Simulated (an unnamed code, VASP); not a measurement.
**One calculation of SiC, two programs**

```xyz
2
Lattice="0.0030 2.1831 2.1581 2.1831 0.0030 2.1581 2.1862 2.1862 0.0000" Properties=species:S:1:pos:R:3 pbc="T T T"
Si    0.0000    0.0000    0.0027
C     1.0931    1.0931    1.0763
```

Change from the starting cell: strained cell.

Alike in both runs: task relaxation of the atoms; functional LDA; k mesh 10 × 10 × 10; occupations gaussian, width 0.02 eV; no spin polarisation.

|  | VASP | unnamed code |
| --- | --- | --- |
| version | VASP 6.6.1 | unnamed code |
| potentials or method | VASP PAW LDA potentials, release 64 (Si, C) | scalar-relativistic, plane waves, PAW |
| plane-wave cutoff (eV) | 520 | 420 |
| valence electrons in the cell | 8 | 8 |

```csv
,VASP,unnamed code,unnamed code less VASP
"gap on the k mesh at the Fermi level, each at its own relaxed structure (eV)",1.18,1.19,+0.013
```

The unnamed code warns that its potentials were made for another functional, while VASP's fit it. LDA's correlation is that of Perdew and Zunger in VASP and of Perdew and Wang (1992) in the unnamed code. The unnamed code's warnings: stress scf threshold loose.

Cost of the runs:

|  | VASP | unnamed code |
| --- | --- | --- |
| wall time | not given | 2.5 s |
| run on | 1 core | 4 threads |
| processor | virtual AMD Turin | Intel Xeon Platinum 8488C (Sapphire Rapids) |
| launch command | `mpirun -np 1 vasp_std > vasp.out` | `dft run input.yaml --threads 4 --pin off --max-ram 10240MiB --backend cpu --events-out ev --progress --plain --runs-dir out` |

Each run was timed once on a host shared with other jobs, which can slow it. The unnamed code's time covers its whole relaxation, of 4 steps. The unnamed code was a development build. These times show the scale of the cost.
